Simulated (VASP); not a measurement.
# SnW3 in VASP: a series of runs

Runs on SnW3. Level: PBEsol. Tasks: single point.

Everything below comes from runs of VASP 6.6.1. Logs are shortened: lines on timing, memory, paths and dates and some standing lists are left out, and cuts for length are marked.

## 1. The cell of the first run

Symmetry: Pm-3m, No. 221, cubic system. Conventional cell: a = 3.997 Å, b = 3.997 Å, c = 3.997 Å, α = 90.00°, β = 90.00°, γ = 90.00°. Within 3.7 Å of W (site symmetry 4/mmm) lie 8 W at 2.83 Å and 4 Sn at 2.83 Å. Sn (site symmetry m-3m) has 12 W at 2.83 Å within 3.7 Å.

## 2. Single point, PBEsol (15.96 Å³/atom)

INCAR reads:

```
SYSTEM = SnW3
PREC = Accurate ; ENCUT = 520
EDIFF = 1E-6 ; ISMEAR = 0
SIGMA = 0.05 ; LREAL = .False.
LASPH = .True. ; NELM = 100
ALGO = Normal ; ISIF = 2
LWAVE = .False. ; LCHARG = .False.
GGA = PS ; NBANDS = 36
```

KPOINTS reads:

```
regular mesh
0
Gamma
  8 8 8
  0 0 0
```

POSCAR reads:

```
SnW3
1.0
    3.9965985853      0.0000000000      0.0000000000
    0.0000000000      3.9965985853      0.0000000000
    0.0000000000      0.0000000000      3.9965985853
W Sn
3 1
Direct
    0.0000000000      0.5000000000      0.5000000000
    0.5000000000      0.5000000000      0.0000000000
    0.5000000000      0.0000000000      0.5000000000
    0.0000000000      0.0000000000      0.0000000000
```

Potentials or basis: VASP PAW PBE potentials, release 64 (W_sv, Sn_d).

Launch:

```sh
cat potpaw_PBE.64/W_sv/POTCAR potpaw_PBE.64/Sn_d/POTCAR > POTCAR
mpirun -np 1 vasp_std > vasp.out
```

OUTCAR:

```text
SYSTEM = SnW3
   PREC = Accurate
   ENCUT = 520
   EDIFF = 1E-6
   ISMEAR = 0
   LREAL = .False.
   LASPH = .True.
   NELM = 100
   ISIF = 2
   GGA = PS

 ion  position               nearest neighbor table
   1  0.000  0.500  0.500-   2 2.83   3 2.83   4 2.83   2 2.83   4 2.83   3 2.83   4 2.83   4 2.83
                             2 2.83   3 2.83   2 2.83   3 2.83
   2  0.500  0.500  0.000-   1 2.83   3 2.83   4 2.83   1 2.83   3 2.83   3 2.83   4 2.83   3 2.83
                             1 2.83   4 2.83   1 2.83   4 2.83
   3  0.500  0.000  0.500-   1 2.83   2 2.83   4 2.83   2 2.83   4 2.83   1 2.83   2 2.83   2 2.83
                             1 2.83   4 2.83   4 2.83   1 2.83
   4  0.000  0.000  0.000-   1 2.83   2 2.83   3 2.83   1 2.83   3 2.83   1 2.83   2 2.83   1 2.83
                             2 2.83   3 2.83   3 2.83   2 2.83

  LATTYP: Found a simple cubic cell.
 ALAT       =     3.9965985853

  Lattice vectors:

 A1 = (   3.9965985853,   0.0000000000,   0.0000000000)
 A2 = (   0.0000000000,   3.9965985853,   0.0000000000)
 A3 = (   0.0000000000,   0.0000000000,   3.9965985853)

Analysis of symmetry for initial positions (statically):
=====================================================================
 Subroutine PRICEL returns:
 Original cell was already a primitive cell.

 Routine SETGRP: Setting up the symmetry group for a
 simple cubic supercell.

 Subroutine GETGRP returns: Found 48 space group operations
 (whereof 48 operations were pure point group operations)
 out of a pool of 48 trial point group operations.

The static configuration has the point symmetry O_h .

Analysis of symmetry for dynamics (positions and initial velocities):
=====================================================================
 Subroutine PRICEL returns:
 Original cell was already a primitive cell.

 Routine SETGRP: Setting up the symmetry group for a
 simple cubic supercell.

 Subroutine GETGRP returns: Found 48 space group operations
 (whereof 48 operations were pure point group operations)
 out of a pool of 48 trial point group operations.

The dynamic configuration has the point symmetry O_h .

 Subroutine INISYM returns: Found 48 space group operations
 (whereof 48 operations are pure point group operations),
 and found     1 'primitive' translations

----------------------------------------------------------------------------------------

                                     Primitive cell

  volume of cell :      63.8369

  direct lattice vectors                    reciprocal lattice vectors
     3.996598585  0.000000000  0.000000000     0.250212769  0.000000000  0.000000000
[... 95 lines left out ...]
   NFREE  =      0    steps in history (QN), initial steepest desc. (CG)
   ISIF   =      2    stress and relaxation
   ISYM   =      2    0-nonsym 1-usesym 2-fastsym
   POTIM  = 0.5000    time-step for ionic-motion
   TEBEG  =    0.0;   TEEND  =   0.0 temperature during run
   PSTRESS=    0.0 pullay stress
   NELECT =      56.0000    total number of electrons
   NUPDOWN=      -1.0000    fix difference up-down
   EMIN   =  10.00;   EMAX   =-10.00  energy-range for DOS
   EFERMI =   0.00;   METHOD = LEGACY
   ISMEAR =     0;   SIGMA  =   0.05  broadening in eV -4-tet -1-fermi 0-gaus
   EFERMI_NEDOS =   21; number of points for ismear=-14 and -15
   IALGO  =     38    algorithm
   IMIX   =      4    mixing-type and parameters
     AMIX     =   0.40;   BMIX     =  1.00
     AMIX_MAG =   1.60;   BMIX_MAG =  1.00
  volume/ion in A,a.u.               =      15.96       107.70
  Fermi-wavevector in a.u.,A,eV,Ry     =   1.567161  2.961505 33.415826  2.455994
  Thomas-Fermi vector in A             =   2.669382
   LORBIT       =      0    0 simple, 1 ext, 2 COOP (PROOUT), +10 PAW based schemes
   GGA     = PS    functional components
   LHFCALC =     F    Hartree Fock is set to
   AEXX    =    0.0000 exact exchange contribution
   IVDW    =     0    specifies the selected vdW correction
   LEPSILON=     F    determine dielectric tensor
   LRPA    =     F    only Hartree local field effects (RPA)
 non-spin polarized calculation
 Gauss-broadening in eV      SIGMA  =   0.05
  energy-cutoff  :      520.00
  volume of cell :       63.84
 maximum number of plane-waves:      1747
 NGX is ok and might be reduce to    30
   NGX = 15   NGY = 15   NGZ = 15

 number of electron      56.0000003 magnetization

 Free energy of the ion-electron system (eV)
  ---------------------------------------------------
  ext. energy  EPLUGINS =         0.00000000
  ---------------------------------------------------
  free energy    TOTEN  =       -43.29071246 eV

  energy without entropy =      -43.28674334  energy(sigma->0) =      -43.28872790

 E-fermi :  12.7180     XC(G=0): -13.5923

 val. band max:       12.6953471742   @ k =   0.3750   0.3750   0.1250
 cond. band min:      12.7520792031   @ k =   0.5000   0.5000   0.5000
 fundamental gap:      0.0567320289
 Fermi energy:        12.7180300424

 k-point     1 :       0.0000    0.0000    0.0000
  band No.  band energies     occupation
      1     -61.5947      2.00000
      2     -61.4732      2.00000
      3     -61.4732      2.00000
      4     -26.2293      2.00000
      5     -26.2293      2.00000
      6     -26.2293      2.00000
[... 925 lines left out ...]
     35      17.2757      0.00000
     36      17.7293      0.00000

 [... further k-points ...]

------------------------ aborting loop because EDIFF is reached ----------------------------------------

  FORCE on cell =-STRESS in cart. coord.  units (eV):
  Direction    XX          YY          ZZ          XY          YZ          ZX
  --------------------------------------------------------------------------------------
  -------------------------------------------------------------------------------------
  Total        4.6658093      4.6658093      4.6658093      0.0000000     -0.0000000      0.0000000
  in kB      117.1024493    117.1024493    117.1024493      0.0000000     -0.0000000      0.0000000
  external PRESSURE =     117.1024493 kB  Pullay stress =       0.0000000 kB

 VOLUME and BASIS-vectors are now :
 -----------------------------------------------------------------------------
  energy-cutoff  :      520.00
  volume of cell :       63.84
      direct lattice vectors                 reciprocal lattice vectors
     3.996598585  0.000000000  0.000000000     0.250212769  0.000000000  0.000000000
     0.000000000  3.996598585  0.000000000     0.000000000  0.250212769  0.000000000
     0.000000000  0.000000000  3.996598585     0.000000000  0.000000000  0.250212769

 POSITION                                       TOTAL-FORCE (eV/Angst)
 -----------------------------------------------------------------------------------
      0.00000      1.99830      1.99830         0.000000      0.000000      0.000000
      1.99830      1.99830      0.00000         0.000000      0.000000      0.000000
      1.99830      0.00000      1.99830         0.000000      0.000000      0.000000
      0.00000      0.00000      0.00000         0.000000      0.000000      0.000000
 -----------------------------------------------------------------------------------
    total drift:                                0.000000      0.000000     -0.000000

  FREE ENERGIE OF THE ION-ELECTRON SYSTEM (eV)
  ---------------------------------------------------
  free  energy   TOTEN  =       -43.2907124582 eV

  energy  without entropy=      -43.2867433378  energy(sigma->0) =      -43.28872790
```

stdout:

```text
POSCAR found type information on POSCAR W Sn
 POSCAR found :  2 types and       4 ions
 scaLAPACK will be used
 -----------------------------------------------------------------------------
|                                                                             |
|                                                                             |
|     You enforced a specific xc type in the INCAR file but a different       |
|     I HOPE YOU KNOW WHAT YOU ARE DOING!                                     |
|                                                                             |
 -----------------------------------------------------------------------------

 LDA part: xc-table for (Slater+PW92), standard interpolation
 POSCAR, INCAR and KPOINTS ok, starting setup
 FFT: planning ... GRIDC
 FFT: planning ... GRID_SOFT
 FFT: planning ... GRID
 WAVECAR not read
 entering main loop
```

Run time: 97 s. Hardware: 1 thread of Intel Xeon Platinum 8175M at 2.50GHz (Skylake/Cascade Lake), shared host; peak memory 0.21 GiB.

What came out:

```yaml
Free_energy: -43.2907 eV
Pressure: 11.7 GPa
Band_gap_on_the_k_mesh: zero (bands 28 and 29 overlap by 1.53 eV)
```

Levels at points of the mesh, in eV from the Fermi level:
| k point | band 25 | band 26 | band 27 | band 28 | band 29 | band 30 | band 31 | band 32 |
| --- | --- | --- | --- | --- | --- | --- | --- | --- |
| (0.00, 0.00, 0.00) | -1.29 | -1.29 | -1.29 | 0.29 | 0.29 | 0.29 | 2.75 | 2.75 |
| (0.50, 0.00, 0.00) | -1.57 | -1.57 | -1.51 | -1.00 | -0.20 | 0.28 | 0.34 | 0.34 |
| (0.50, 0.50, 0.00) | -3.00 | -1.42 | -1.42 | -0.63 | -0.10 | -0.10 | -0.10 | 0.90 |
| (0.50, 0.50, 0.50) | -1.77 | -1.77 | -1.77 | 0.03 | 0.04 | 0.04 | 0.04 | 1.19 |

Caveat: the cell stands under pressure; the PAW data sets were made with another functional, which shifts forces and pressure a little; spin-orbit coupling is left out, which moves the levels of the heavy elements.

## 3. Single point, PBEsol (16.07 Å³/atom)

This run uses another cell than the first one, of 16.07 Å³/atom.

INCAR reads:

```
  ALGO = Normal
  EDIFF = 1E-6
  ENCUT = 520
  GGA = PS
  ISIF = 2
  ISMEAR = 0
  LASPH = T
  LCHARG = F
  LREAL = F
  LWAVE = F
  NBANDS = 36
  NELM = 80
  PREC = Accurate
  SIGMA = 0.05
```

KPOINTS reads:

```
k-points
0
Gamma
  8 8 8
```

POSCAR reads:

```
SnW3
1.0
    4.0055777465      0.0000000000      0.0000000000
    0.0000000000      4.0055777465      0.0000000000
    0.0000000000      0.0000000000      4.0055777465
W Sn
3 1
Direct
    0.0000000000      0.5000000000      0.5000000000
    0.5000000000      0.5000000000      0.0000000000
    0.5000000000      0.0000000000      0.5000000000
    0.0000000000      0.0000000000      0.0000000000
```

Potentials or basis: VASP PAW PBE potentials, release 64 (W_sv, Sn_d).

Launch:

```sh
cat potpaw_PBE.64/W_sv/POTCAR potpaw_PBE.64/Sn_d/POTCAR > POTCAR
mpirun -np 1 vasp_std > vasp.out
```

OUTCAR:

```text
EDIFF = 1E-6
   ENCUT = 520
   GGA = PS
   ISIF = 2
   ISMEAR = 0
   LASPH = T
   LREAL = F
   NELM = 80
   PREC = Accurate

 ion  position               nearest neighbor table
   1  0.000  0.500  0.500-   2 2.83   3 2.83   4 2.83   2 2.83   4 2.83   3 2.83   4 2.83   4 2.83
                             2 2.83   3 2.83   2 2.83   3 2.83
   2  0.500  0.500  0.000-   1 2.83   3 2.83   4 2.83   1 2.83   3 2.83   3 2.83   4 2.83   3 2.83
[... 1142 lines left out ...]
  Direction    XX          YY          ZZ          XY          YZ          ZX
  --------------------------------------------------------------------------------------
  -------------------------------------------------------------------------------------
  Total        3.8904513      3.8904513      3.8904513      0.0000000      0.0000000     -0.0000000
  in kB       96.9873456     96.9873456     96.9873456      0.0000000      0.0000000     -0.0000000
  external PRESSURE =      96.9873456 kB  Pullay stress =       0.0000000 kB

 VOLUME and BASIS-vectors are now :
 -----------------------------------------------------------------------------
  energy-cutoff  :      520.00
  volume of cell :       64.27
      direct lattice vectors                 reciprocal lattice vectors
     4.005577747  0.000000000  0.000000000     0.249651876  0.000000000  0.000000000
     0.000000000  4.005577747  0.000000000     0.000000000  0.249651876  0.000000000
     0.000000000  0.000000000  4.005577747     0.000000000  0.000000000  0.249651876

 POSITION                                       TOTAL-FORCE (eV/Angst)
 -----------------------------------------------------------------------------------
      0.00000      2.00279      2.00279         0.000000      0.000000      0.000000
      2.00279      2.00279      0.00000         0.000000      0.000000      0.000000
      2.00279      0.00000      2.00279         0.000000      0.000000      0.000000
      0.00000      0.00000      0.00000         0.000000      0.000000      0.000000
 -----------------------------------------------------------------------------------
    total drift:                                0.000000      0.000000     -0.000000

  FREE ENERGIE OF THE ION-ELECTRON SYSTEM (eV)
  ---------------------------------------------------
  free  energy   TOTEN  =       -43.3197561532 eV

  energy  without entropy=      -43.3155415148  energy(sigma->0) =      -43.31764883
```

Wall time 93 s (1 thread of Intel Xeon Platinum 8175M at 2.50GHz (Skylake/Cascade Lake), shared host); peak memory 0.21 GiB.

What came out:

| Item | Value |
| --- | --- |
| Free energy | -43.3198 eV |
| Pressure | 9.7 GPa |
| Band gap on the k mesh | zero (bands 28 and 29 overlap by 1.51 eV) |

Levels at points of the mesh, in eV from the Fermi level:
| k point | band 24 | band 25 | band 26 | band 27 | band 28 | band 29 | band 30 | band 31 | band 32 | band 33 |
| --- | --- | --- | --- | --- | --- | --- | --- | --- | --- | --- |
| (0.00, 0.00, 0.00) | -4.40 | -1.30 | -1.30 | -1.30 | 0.29 | 0.29 | 0.29 | 2.72 | 2.72 | 4.24 |
| (0.50, 0.00, 0.00) | -2.75 | -1.56 | -1.56 | -1.49 | -0.99 | -0.20 | 0.28 | 0.34 | 0.34 | 2.56 |
| (0.50, 0.50, 0.00) | -3.19 | -2.98 | -1.41 | -1.41 | -0.63 | -0.10 | -0.10 | -0.10 | 0.89 | 1.26 |
| (0.50, 0.50, 0.50) | -3.55 | -1.75 | -1.75 | -1.75 | 0.02 | 0.04 | 0.04 | 0.04 | 1.18 | 1.18 |

Caveat: the cell stands under pressure; the PAW data sets were made with another functional, which shifts forces and pressure a little; spin-orbit coupling is left out, which moves the levels of the heavy elements.

(Part 1 of 2 ends here.)
